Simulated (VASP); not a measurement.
BaTe, 2 atoms in the cell. It takes space group Fm-3m (No. 225, cubic). The conventional cell has a = 6.954 Å, b = 6.954 Å, c = 6.954 Å, α = 90.00°, β = 90.00°, γ = 90.00°. Within 4.6 Å of Ba (site symmetry m-3m) lie 6 Te at 3.48 Å. Te (site symmetry m-3m) has 6 Ba at 3.48 Å within 4.6 Å. 

* Program: VASP 6.6.1
* Task: single point
* Functional: HSE06
* Potentials or basis: VASP PAW PBE potentials, release 64 (Ba_sv, Te)
* Cutoff: 520 eV
* k mesh: 4 × 4 × 4
* Occupations: fermi-dirac, width 0.05 eV
* Spin: no spin polarisation
* Dipole correction: no
* Grid for exact exchange (PRECFOCK): Normal
* Further INCAR settings: ALGO = Normal; EDIFF = 1e-06; NBANDS = 15
* Share of exact exchange: 0.25
* Screening parameter: 0.2079 1/Å

Potentials or basis: VASP PAW PBE potentials, release 64 (Ba_sv, Te).

Command:

```bash
$ cat potpaw_PBE.64/Ba_sv/POTCAR potpaw_PBE.64/Te/POTCAR > POTCAR
$ cp INCAR.step1 INCAR
$ mpirun -np 1 vasp_std > vasp.out
$ cp INCAR.step2 INCAR
$ mpirun -np 1 vasp_std > vasp.out
```

Hardware: 1 thread of Intel(R) Xeon(R) Platinum 8559C (Emerald Rapids), with other jobs on the host.

Q: Estimate the wall time of this run.

A: It took 7.2 min on 1 thread of Intel(R) Xeon(R) Platinum 8559C (Emerald Rapids), on a shared host, peak memory 0.34 GiB. Counts: k points 8.
